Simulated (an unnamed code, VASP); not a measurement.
C: VASP beside the unnamed code

```
C
1.0
     1.23616    0.71370    3.36918
    -1.23616    0.71370    3.36918
     0.00000   -1.42739    3.36918
C
2
Direct
  0.16400 0.16400 0.16400
  0.83600 0.83600 0.83600
```

Change from the starting cell: volume scaled by 1.02.

Alike in both runs: task single point; functional PBEsol; k mesh 17 × 17 × 17; occupations fermi-dirac, width 0.03 eV; no spin polarisation.

```csv
,VASP,unnamed code
version,VASP 6.6.1,unnamed code
potentials or method,"VASP PAW PBE potentials, release 64 (C), cutoff 520 eV","all-electron LAPW, scalar-relativistic"
```

```csv
,VASP,unnamed code,unnamed code less VASP
pressure (GPa),-3.6,-4.3,-0.70
"traceless stress, the component that is largest in VASP (GPa)",4.32,5.10,+0.775
rms of the force components (eV/Å),0.508,0.510,+0.0028
```

VASP's potentials were made for PBE, not for PBEsol. Atom by atom the forces differ by 0.003 eV/Å (rms over components). The unnamed code ran all-electron here, and VASP with PAW potentials.

Cost of the runs:

|  | VASP | unnamed code |
| --- | --- | --- |
| wall time | not given | 26 s |
| run on | 1 core | 1 thread |
| processor | AMD EPYC 7R13 (Zen 3) | Intel Xeon 6975P-C (Granite Rapids) |
| launch command | `mpirun -np 1 vasp_std > vasp.out` | `dft run input.yaml --threads 1 --pin off --max-ram 3072MiB --backend cpu --events-out ev --progress --plain --runs-dir out` |

Each time is that of a single run on a shared host, so it is rough. A run may also have computed things that aren't shown. The unnamed code was a development build. These times show the scale of the cost.
